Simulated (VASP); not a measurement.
# W3S in VASP: relaxation of the atoms with PBE

Aim: the relaxation of the atoms of W3S with PBE.

All numbers are computed with VASP 6.6.1; they aren't measurements. Logs are shortened: lines on timing, memory, paths and dates and some standing lists are left out, and cuts for length are marked.

### 1 The cell of the first run

The cell holds a slab with vacuum, 4 atoms: a = 2.855 Å, b = 2.855 Å, c = 20.197 Å, α = 90.00°, β = 90.00°, γ = 120.00°.

### 2 Relaxation of the atoms, PBE

Input file INCAR:

```
PREC     = Accurate       # precision mode
ENCUT    = 520            # plane-wave cutoff, eV
EDIFF    = 1E-6           # SCF threshold, eV
ISMEAR   = 0              # smearing method
SIGMA    = 0.1            # smearing width, eV
LREAL    = F              # projectors in reciprocal space
LASPH    = T              # aspherical terms in the spheres
NELM     = 60             # most SCF steps
ALGO     = Fast           # electronic algorithm
ISIF     = 2              # what is computed and relaxed
LWAVE    = F              # write WAVECAR
LCHARG   = F              # write CHGCAR
LDIPOL   = T            
IDIPOL   = 3            
DIPOL    = 0.5 0.5 0.366
GGA      = PE             # functional
IBRION   = 2              # ionic algorithm
NSW      = 36             # ionic steps
EDIFFG   = -0.025         # ionic threshold
```

Input file KPOINTS:

```
Automatic mesh
0
Gamma
  9 9 1
```

Input file POSCAR:

```
W3S
1.0
    2.8547213223      0.0000000000      0.0000000000
   -1.4273606611      2.4722611858      0.0000000000
    0.0000000000      0.0000000000     20.1973423488
W S
3 1
Selective dynamics
Direct
    0.6666666667      0.3333333333      0.1980458583  F F F
    0.3333333333      0.6666666667      0.3143385345  F F F
    0.0000000000      0.0000000000      0.4306181575  F F F
    0.0000000000      0.5000000000      0.5207098107  F F T
```

Potentials or basis: VASP PAW PBE potentials, release 64 (W_sv, S).

Launch:

```console
cat potpaw_PBE.64/W_sv/POTCAR potpaw_PBE.64/S/POTCAR > POTCAR
mpirun -np 1 vasp_std > vasp.out
```

OUTCAR:

```text
PREC = Accurate
   ENCUT = 520
   EDIFF = 1E-6
   ISMEAR = 0
   LREAL = F
   LASPH = T
   NELM = 60
   ISIF = 2
   GGA = PE
   IBRION = 2
   NSW = 36
   EDIFFG = -0.025

 ion  position               nearest neighbor table
   1  0.667  0.333  0.198-   2 2.87   2 2.87   2 2.87
   2  0.333  0.667  0.314-   3 2.87   3 2.87   3 2.87   1 2.87   1 2.87   1 2.87
   3  0.000  0.000  0.431-   4 2.31   4 2.31   2 2.87   2 2.87   2 2.87   4 3.07   4 3.07
   4  0.000  0.500  0.521-   3 2.31   3 2.31   3 3.07   3 3.07

  LATTYP: Found a hexagonal cell.
 ALAT       =     2.8547213223
 C/A-ratio  =     7.0750662038

  Lattice vectors:

 A1 = (   2.8547213223,   0.0000000000,   0.0000000000)
 A2 = (  -1.4273606611,   2.4722611858,   0.0000000000)
 A3 = (   0.0000000000,   0.0000000000,  20.1973423488)

Analysis of symmetry for initial positions (statically):
=====================================================================
 Subroutine PRICEL returns:
 Original cell was already a primitive cell.

 Routine SETGRP: Setting up the symmetry group for a
 hexagonal supercell.

 Subroutine GETGRP returns: Found  2 space group operations
 (whereof  2 operations were pure point group operations)
 out of a pool of 24 trial point group operations.

The static configuration has the point symmetry C_1h.

Analysis of symmetry for dynamics (positions and initial velocities):
=====================================================================
 Subroutine PRICEL returns:
 Original cell was already a primitive cell.

 Routine SETGRP: Setting up the symmetry group for a
 hexagonal supercell.

 Subroutine GETGRP returns: Found  2 space group operations
 (whereof  2 operations were pure point group operations)
 out of a pool of 24 trial point group operations.

The dynamic configuration has the point symmetry C_1h.

Analysis of constrained symmetry for selective dynamics:
=====================================================================
 Subroutine PRICEL returns:
 Original cell was already a primitive cell.

 Routine SETGRP: Setting up the symmetry group for a
 hexagonal supercell.

 Subroutine GETGRP returns: Found  2 space group operations
 (whereof  2 operations were pure point group operations)
 out of a pool of 24 trial point group operations.

The constrained configuration has the point symmetry C_1h.

 Subroutine INISYM returns: Found  2 space group operations
 (whereof  2 operations are pure point group operations),
 and found     1 'primitive' translations

[... 118 lines left out ...]
  volume/ion in A,a.u.               =      35.64       240.49
  Fermi-wavevector in a.u.,A,eV,Ry     =   1.138950  2.152303 17.649559  1.297206
  Thomas-Fermi vector in A             =   2.275653
   LORBIT       =      0    0 simple, 1 ext, 2 COOP (PROOUT), +10 PAW based schemes
   GGA     = PE    functional components
   LHFCALC =     F    Hartree Fock is set to
   AEXX    =    0.0000 exact exchange contribution
   IVDW    =     0    specifies the selected vdW correction
   LEPSILON=     F    determine dielectric tensor
   LRPA    =     F    only Hartree local field effects (RPA)
 conjugate gradient relaxation of ions
 non-spin polarized calculation
 RMM-DIIS sequential band-by-band and
 Gauss-broadening in eV      SIGMA  =   0.10
  energy-cutoff  :      520.00
  volume of cell :      142.55
 maximum number of plane-waves:      3867
 NGX is ok and might be reduce to    24
   NGX = 11   NGY = 11   NGZ = 75

 dipolmoment           0.000000      0.000000      0.270269 electrons x Angstroem

--------------------------------------- Ionic step        1  -------------------------------------------

 number of electron      48.0000001 magnetization

 Free energy of the ion-electron system (eV)
  ---------------------------------------------------
  ext. energy  EPLUGINS =         0.00000000
  ---------------------------------------------------
  free energy    TOTEN  =       -40.24146893 eV

  energy without entropy =      -40.21578602  energy(sigma->0) =      -40.22862747

------------------------ aborting loop because EDIFF is reached ----------------------------------------

 vacuum level on the upper side and lower side of the slab       (xc-potential included)        -0.411         0.079

  FORCE on cell =-STRESS in cart. coord.  units (eV):
  Direction    XX          YY          ZZ          XY          YZ          ZX
  --------------------------------------------------------------------------------------
  -------------------------------------------------------------------------------------
  Total        0.1012079      0.6175392      2.4221353     -0.4471560     -0.0772658     -0.1338287
  in kB        1.1375562      6.9410126     27.2242978     -5.0259407     -0.8684517     -1.5042070
  external PRESSURE =      11.7676222 kB  Pullay stress =       0.0000000 kB
[... 63 lines left out ...]
--------------------------------------- Ionic step        3  -------------------------------------------

 number of electron      48.0000001 magnetization

 dipolmoment           0.000000      0.000000     -0.018492 electrons x Angstroem

 Free energy of the ion-electron system (eV)
  ---------------------------------------------------
  ext. energy  EPLUGINS =         0.00000000
  ---------------------------------------------------
  free energy    TOTEN  =       -40.27678885 eV

  energy without entropy =      -40.25343130  energy(sigma->0) =      -40.26511008

 E-fermi :   1.9459     XC(G=0):  -6.6493

 val. band max:        1.9426001864   @ k =  -0.2222   0.4444   0.0000
 cond. band min:       1.9465706910   @ k =   0.3333   0.2222   0.0000
 fundamental gap:      0.0039705046
 Fermi energy:         1.9459159611

 k-point     1 :       0.0000    0.0000    0.0000
  band No.  band energies     occupation
      1     -72.1593      2.00000
      2     -71.8546      2.00000
      3     -71.8047      2.00000
      4     -36.6729      2.00000
      5     -36.2994      2.00000
      6     -35.9783      2.00000
[... 733 lines left out ...]
     27       3.9168      0.00000
     28       4.4965      0.00000

 [... further k-points ...]

------------------------ aborting loop because EDIFF is reached ----------------------------------------

 vacuum level on the upper side and lower side of the slab       (xc-potential included)        -0.482        -0.027

  FORCE on cell =-STRESS in cart. coord.  units (eV):
  Direction    XX          YY          ZZ          XY          YZ          ZX
  --------------------------------------------------------------------------------------
  -------------------------------------------------------------------------------------
  Total       -0.5689082     -0.5800961      0.3261567      0.0096890     -0.0278949     -0.0483158
  in kB       -6.3944101     -6.5201594      3.6659339      0.1089021     -0.3135327     -0.5430592
  external PRESSURE =      -3.0828786 kB  Pullay stress =       0.0000000 kB
[... 19 lines left out ...]
  FREE ENERGIE OF THE ION-ELECTRON SYSTEM (eV)
  ---------------------------------------------------
  free  energy   TOTEN  =       -40.2767888535 eV

  energy  without entropy=      -40.2534312978  energy(sigma->0) =      -40.26511008

 reached required accuracy - stopping structural energy minimisation

 vacuum level on the upper side and lower side of the slab         6.391         6.858
```

CONTCAR:

```text
W3S
   1.00000000000000
     2.8547213223000001    0.0000000000000000    0.0000000000000000
    -1.4273606611000000    2.4722611857999999    0.0000000000000000
     0.0000000000000000    0.0000000000000000   20.1973423487999995
  W               S
     3     1
Selective dynamics
Direct
     0.6666666667000030    0.3333333332999970    0.1980458582999987   F   F   F
     0.3333333332999970    0.6666666667000030    0.3143385345000027   F   F   F
     0.0000000000000000    0.0000000000000000    0.4306181574999997   F   F   F
     0.0000000000000000    0.5000000000000000    0.5243596657337206   F   F   T

  0.00000000E+00  0.00000000E+00  0.00000000E+00
  0.00000000E+00  0.00000000E+00  0.00000000E+00
  0.00000000E+00  0.00000000E+00  0.00000000E+00
  0.00000000E+00  0.00000000E+00  0.00000000E+00
```

Run time: 6.2 min. Hardware: 1 thread of Oxide Virtual Turin-like, shared host; peak memory 0.3 GiB.

What came out:

* Free energy: -40.2768 eV
* Energy gained by relaxing: 8.8 meV/atom
* Ionic steps: 3
* Band gap on the k mesh: zero (bands 24 and 25 overlap by 0.72 eV)

The path:
| step | energy change (eV) | largest force on free atoms (eV/Å) | pressure (GPa) |
| --- | --- | --- | --- |
| 1 | 0.0000 | 1.0032 | 1.18 |
| 2 | -0.0314 | 0.3138 | 0.18 |
| 3 | -0.0353 | 0.0011 | -0.31 |

Final structure:
```
CELL_PARAMETERS angstrom
2.85472 0.00000 0.00000
-1.42736 2.47226 0.00000
0.00000 0.00000 20.19734
ATOMIC_POSITIONS crystal
W 0.66667 0.33333 0.19805
W 0.33333 0.66667 0.31434
W 0.00000 0.00000 0.43062
S 0.00000 0.50000 0.52436
```

Levels at points of the mesh, in eV from the Fermi level:
```
           k point  band 21  band 22  band 23  band 24  band 25  band 26  band 27  band 28
(0.00, 0.00, 0.00)    -0.94    -0.89    -0.49    -0.17    -0.04     0.05     0.19     1.09
```

Caveat: spin-orbit coupling is left out, which moves the levels of the heavy elements.
